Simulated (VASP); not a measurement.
# HC5 in VASP: single point with PBE

Aim: the single point of HC5 with PBE.

All numbers are computed with VASP 6.6.1; they aren't measurements. Logs are shortened: lines on timing, memory, paths and dates and some standing lists are left out, and cuts for length are marked.

## 1. The cell of the first run

The cell holds a slab with vacuum, 12 atoms: a = 2.526 Å, b = 2.526 Å, c = 25.044 Å, α = 90.00°, β = 90.00°, γ = 120.00°.

## 2. Single point, PBE

The input, INCAR:

```
PREC = Accurate
ENCUT = 520
EDIFF = 1E-6
ISMEAR = 0
SIGMA = 0.03
LREAL = F
LASPH = T
NELM = 120
ALGO = Normal
ISIF = 2
LWAVE = F
LCHARG = F
LDIPOL = T
IDIPOL = 3
DIPOL = 0.5 0.5 0.500
GGA = PE
NBANDS = 33
GGA_COMPAT = F
NELMDL = -8
```

The input, KPOINTS:

```
Automatic mesh
0
Gamma
  12 12 1
```

The input, POSCAR:

```
HC5
1.0
    2.5255209870      0.0000000290      0.0000000000
   -1.2627605186      2.1871653180      0.0000000000
    0.0000000000      0.0000000000     25.0438272256
C H
10 2
Direct
    1.0000000000      0.0000000000      0.3259155322
    0.6666666667      0.3333333333      0.3453898474
    0.6666666667      0.3333333333      0.4074131158
    0.3333333333      0.6666666667      0.4279435567
    0.3333333333      0.6666666667      0.4897121881
    0.0000000000      0.0000000000      0.5102899094
    0.0000000000      0.0000000000      0.5720584890
    0.6666666667      0.3333333333      0.5925888647
    0.6666666667      0.3333333333      0.6546121104
    0.3333333333      0.6666666667      0.6740864431
    0.3333333333      0.6666666667      0.7183764844
    1.0000000000      0.0000000000      0.2816254769
```

Potentials or basis: VASP PAW PBE potentials, release 64 (C, H).

Command:

```console
> cat potpaw_PBE.64/C/POTCAR potpaw_PBE.64/H/POTCAR > POTCAR
> mpirun -np 1 vasp_std > vasp.out
```

OUTCAR:

```text
PREC = Accurate
   ENCUT = 520
   EDIFF = 1E-6
   ISMEAR = 0
   LREAL = F
   LASPH = T
   NELM = 120
   ISIF = 2
   GGA = PE
   NELMDL = -8

 ion  position               nearest neighbor table
   1  0.000  0.000  0.326-  12 1.11   2 1.54   2 1.54   2 1.54
   2  0.667  0.333  0.345-   1 1.54   1 1.54   1 1.54   3 1.55
   3  0.667  0.333  0.407-   4 1.55   4 1.55   4 1.55   2 1.55
   4  0.333  0.667  0.428-   3 1.55   3 1.55   3 1.55   5 1.55
   5  0.333  0.667  0.490-   6 1.55   6 1.55   6 1.55   4 1.55
   6  0.000  0.000  0.510-   5 1.55   5 1.55   5 1.55   7 1.55
   7  0.000  0.000  0.572-   8 1.55   8 1.55   8 1.55   6 1.55
   8  0.667  0.333  0.593-   7 1.55   7 1.55   7 1.55   9 1.55
   9  0.667  0.333  0.655-  10 1.54  10 1.54  10 1.54   8 1.55
  10  0.333  0.667  0.674-  11 1.11   9 1.54   9 1.54   9 1.54
  11  0.333  0.667  0.718-  10 1.11
  12  0.000  0.000  0.282-   1 1.11

  LATTYP: Found a hexagonal cell.
 ALAT       =     2.5255209870
 C/A-ratio  =     9.9163013709

  Lattice vectors:

 A1 = (   2.5255209870,   0.0000000290,   0.0000000000)
 A2 = (  -1.2627605186,   2.1871653180,   0.0000000000)
 A3 = (   0.0000000000,   0.0000000000,  25.0438272256)

Analysis of symmetry for initial positions (statically):
=====================================================================
 Subroutine PRICEL returns:
 Original cell was already a primitive cell.

 Routine SETGRP: Setting up the symmetry group for a
 hexagonal supercell.

 Subroutine GETGRP returns: Found 12 space group operations
 (whereof  6 operations were pure point group operations)
 out of a pool of 24 trial point group operations.

The static configuration has the point symmetry C_3v.
 The point group associated with its full space group is D_3d.

Analysis of symmetry for dynamics (positions and initial velocities):
=====================================================================
 Subroutine PRICEL returns:
 Original cell was already a primitive cell.

 Routine SETGRP: Setting up the symmetry group for a
 hexagonal supercell.

 Subroutine GETGRP returns: Found 12 space group operations
 (whereof  6 operations were pure point group operations)
 out of a pool of 24 trial point group operations.

The dynamic configuration has the point symmetry C_3v.
 The point group associated with its full space group is D_3d.

 Subroutine INISYM returns: Found 12 space group operations
 (whereof  6 operations are pure point group operations),
 and found     1 'primitive' translations

----------------------------------------------------------------------------------------

                                     Primitive cell

  volume of cell :     138.3354

  direct lattice vectors                    reciprocal lattice vectors
     2.525520987  0.000000029  0.000000000     0.395957903  0.228606408  0.000000000
    -1.262760519  2.187165318  0.000000000    -0.000000005  0.457212807  0.000000000
     0.000000000  0.000000000 25.043827226     0.000000000  0.000000000  0.039929999

  length of vectors
     2.525520987  2.525520987 25.043827226     0.457212807  0.457212807  0.039929999

  position of ions in fractional coordinates (direct lattice)
     0.000000000  0.000000000  0.325915532
     0.666666667  0.333333333  0.345389847
     0.666666667  0.333333333  0.407413116
     0.333333333  0.666666667  0.427943557
     0.333333333  0.666666667  0.489712188
     0.000000000  0.000000000  0.510289909
     0.000000000  0.000000000  0.572058489
     0.666666667  0.333333333  0.592588865
     0.666666667  0.333333333  0.654612110
     0.333333333  0.666666667  0.674086443
     0.333333333  0.666666667  0.718376484
     0.000000000  0.000000000  0.281625477

  ion indices of the primitive-cell ions
   primitive index   ion index
                 1           1
                 2           2
                 3           3
                 4           4
                 5           5
                 6           6
                 7           7
                 8           8
                 9           9
                10          10
                11          11
                12          12

----------------------------------------------------------------------------------------

 KPOINTS: Automatic mesh

Automatic generation of k-mesh.
 Grid dimensions read from file:
 generate k-points for:   12   12    1

 Generating k-lattice:

  Cartesian coordinates                     Fractional coordinates (reciprocal lattice)
     0.032996492  0.019050534  0.000000000     0.083333333  0.000000000  0.000000000
    -0.000000000  0.038101067  0.000000000    -0.000000000  0.083333333  0.000000000
     0.000000000  0.000000000  0.039929999     0.000000000  0.000000000  1.000000000

  Length of vectors
     0.038101067  0.038101067  0.039929999

  Shift w.r.t. Gamma in fractional coordinates (k-lattice)
     0.000000000  0.000000000  0.000000000

 Subroutine IBZKPT returns following result:
 ===========================================

 Found     19 irreducible k-points:

 Following reciprocal coordinates:
            Coordinates               Weight
  0.000000  0.000000  0.000000      1.000000
  0.083333  0.000000  0.000000      6.000000
  0.166667  0.000000  0.000000      6.000000
  0.250000  0.000000  0.000000      6.000000
  0.333333  0.000000  0.000000      6.000000
  0.416667  0.000000  0.000000      6.000000
[... 11 lines left out ...]
  0.333333  0.250000  0.000000     12.000000
  0.333333  0.333333  0.000000      2.000000
   k-points           NKPTS =     19   k-points in BZ     NKDIM =     19   number of bands    NBANDS=     33
   number of dos      NEDOS =    301   number of ions     NIONS =     12
   total plane-waves  NPLWV =  76800
   dimension x,y,z NGX =    20 NGY =   20 NGZ =  192
   dimension x,y,z NGXF=    40 NGYF=   40 NGZF=  384
   ions per type =              10   2
   NGX,Y,Z   is equivalent  to a cutoff of  13.17, 13.17, 12.75 a.u.
   NGXF,Y,Z  is equivalent  to a cutoff of  26.33, 26.33, 25.49 a.u.
 SYSTEM =  unknown system
   PREC   = accura    normal or accurate (medium, high low for compatibility)
   ISTART =      0    job   : 0-new  1-cont  2-samecut
   ICHARG =      2    charge: 1-file 2-atom 10-const
   ISPIN  =      1    spin polarized calculation?
   LNONCOLLINEAR =      F non collinear calculations
   LSORBIT =      F    spin-orbit coupling
   LASPH  =      T    aspherical Exc in radial PAW
   ENCUT  =  520.0 eV  38.22 Ry    6.18 a.u.   4.70  4.70 46.56*2*pi/ulx,y,z
   NELM   =    120;   NELMIN=  2; NELMDL= -8     # of ELM steps
   EDIFF  = 0.1E-05   stopping-criterion for ELM
   LREAL  =      F    real-space projection
   EDIFFG = 0.1E-04   stopping-criterion for IOM
   NSW    =      0    number of steps for IOM
   IBRION =     -1    ionic relax: 0-MD 1-quasi-New 2-CG
   NFREE  =      0    steps in history (QN), initial steepest desc. (CG)
   ISIF   =      2    stress and relaxation
   ISYM   =      2    0-nonsym 1-usesym 2-fastsym
   POTIM  = 0.5000    time-step for ionic-motion
   TEBEG  =    0.0;   TEEND  =   0.0 temperature during run
   PSTRESS=    0.0 pullay stress
   NELECT =      42.0000    total number of electrons
   NUPDOWN=      -1.0000    fix difference up-down
   EMIN   =  10.00;   EMAX   =-10.00  energy-range for DOS
   EFERMI =   0.00;   METHOD = LEGACY
   ISMEAR =     0;   SIGMA  =   0.03  broadening in eV -4-tet -1-fermi 0-gaus
   EFERMI_NEDOS =   21; number of points for ismear=-14 and -15
   IALGO  =     38    algorithm
   IMIX   =      4    mixing-type and parameters
     AMIX     =   0.40;   BMIX     =  1.00
     AMIX_MAG =   1.60;   BMIX_MAG =  1.00
  volume/ion in A,a.u.               =      11.53        77.79
  Fermi-wavevector in a.u.,A,eV,Ry     =   1.100306  2.079277 16.472211  1.210673
  Thomas-Fermi vector in A             =   2.236715
   LORBIT       =      0    0 simple, 1 ext, 2 COOP (PROOUT), +10 PAW based schemes
   GGA     = PE    functional components
   LHFCALC =     F    Hartree Fock is set to
   AEXX    =    0.0000 exact exchange contribution
   IVDW    =     0    specifies the selected vdW correction
   LEPSILON=     F    determine dielectric tensor
   LRPA    =     F    only Hartree local field effects (RPA)
 non-spin polarized calculation
 Gauss-broadening in eV      SIGMA  =   0.03
  energy-cutoff  :      520.00
  volume of cell :      138.34
 maximum number of plane-waves:      3777
 NGX is ok and might be reduce to    20

 number of electron      42.0000001 magnetization

 dipolmoment           0.000000      0.000000     -0.000024 electrons x Angstroem

 Free energy of the ion-electron system (eV)
  ---------------------------------------------------
  ext. energy  EPLUGINS =         0.00000000
  ---------------------------------------------------
  free energy    TOTEN  =       -98.37341919 eV

  energy without entropy =      -98.37341919  energy(sigma->0) =      -98.37341919

 E-fermi :   2.1211     XC(G=0):  -6.5535

 val. band max:        1.9525767353   @ k =   0.0000   0.0000   0.0000
 cond. band min:       4.7081312394   @ k =   0.0000   0.0000   0.0000
 fundamental gap:      2.7555545041
 Fermi energy:         2.1210532537

 k-point     1 :       0.0000    0.0000    0.0000
  band No.  band energies     occupation
      1     -18.9853      2.00000
      2     -18.3428      2.00000
      3     -17.2971      2.00000
      4     -15.8985      2.00000
      5     -14.3387      2.00000
      6     -10.5025      2.00000
[... 25 lines left out ...]
     32       9.7354      0.00000
     33       9.9195      0.00000
[... 617 lines left out ...]
      3     -11.6997      2.00000
      4     -11.6271      2.00000
      5     -10.4095      2.00000
      6     -10.4087      2.00000
[... 25 lines left out ...]
     32      13.5895      0.00000
     33      14.1943      0.00000

------------------------ aborting loop because EDIFF is reached ----------------------------------------

 vacuum level on the upper side and lower side of the slab       (xc-potential included)        -0.131        -0.130

  FORCE on cell =-STRESS in cart. coord.  units (eV):
  Direction    XX          YY          ZZ          XY          YZ          ZX
  --------------------------------------------------------------------------------------
  -------------------------------------------------------------------------------------
  Total        0.5346226      0.5346226      0.2378527      0.0000000     -0.0000000     -0.0000000
  in kB        6.1919099      6.1919099      2.7547698      0.0000000     -0.0000000     -0.0000000
  external PRESSURE =       5.0461966 kB  Pullay stress =       0.0000000 kB

 VOLUME and BASIS-vectors are now :
 -----------------------------------------------------------------------------
  energy-cutoff  :      520.00
  volume of cell :      138.34
      direct lattice vectors                 reciprocal lattice vectors
     2.525520987  0.000000029  0.000000000     0.395957903  0.228606408  0.000000000
    -1.262760519  2.187165318  0.000000000    -0.000000005  0.457212807  0.000000000
     0.000000000  0.000000000 25.043827226     0.000000000  0.000000000  0.039929999

 POSITION                                       TOTAL-FORCE (eV/Angst)
 -----------------------------------------------------------------------------------
      0.00000      0.00000      8.16217         0.000000      0.000000      0.000496
      1.26276      0.72906      8.64988        -0.000000      0.000000     -0.003913
      1.26276      0.72906     10.20318         0.000000     -0.000000     -0.009122
     -0.00000      1.45811     10.71734         0.000000      0.000000      0.008250
     -0.00000      1.45811     12.26427         0.000000     -0.000000      0.006928
      0.00000      0.00000     12.77961        -0.000000      0.000000     -0.006928
      0.00000      0.00000     14.32653        -0.000000     -0.000000     -0.008250
      1.26276      0.72906     14.84069         0.000000      0.000000      0.009122
      1.26276      0.72906     16.39399         0.000000     -0.000000      0.003913
     -0.00000      1.45811     16.88170        -0.000000     -0.000000     -0.000496
     -0.00000      1.45811     17.99090        -0.000000      0.000000      0.028147
      0.00000      0.00000      7.05298        -0.000000     -0.000000     -0.028147
 -----------------------------------------------------------------------------------
    total drift:                               -0.000000      0.000000     -0.004621

  FREE ENERGIE OF THE ION-ELECTRON SYSTEM (eV)
  ---------------------------------------------------
  free  energy   TOTEN  =       -98.3734191937 eV

  energy  without entropy=      -98.3734191937  energy(sigma->0) =      -98.37341919

 vacuum level on the upper side and lower side of the slab         5.446         5.446
```

Wall time 2.2 min (1 thread of AMD EPYC 7R43 (Zen 3), shared host); peak memory 0.23 GiB.

What came out:

```
Free energy            : -98.3734 eV
Largest force          : 0.028 eV/Å
Band gap on the k mesh : 2.76 eV
```

Forces on the atoms (eV/Å):
```
C    0.000  0.000  0.000
C    0.000  0.000 -0.004
C    0.000  0.000 -0.009
C    0.000  0.000  0.008
C    0.000  0.000  0.007
C    0.000  0.000 -0.007
C    0.000  0.000 -0.008
C    0.000  0.000  0.009
C    0.000  0.000  0.004
C    0.000  0.000  0.000
H    0.000  0.000  0.028
H    0.000  0.000 -0.028
```
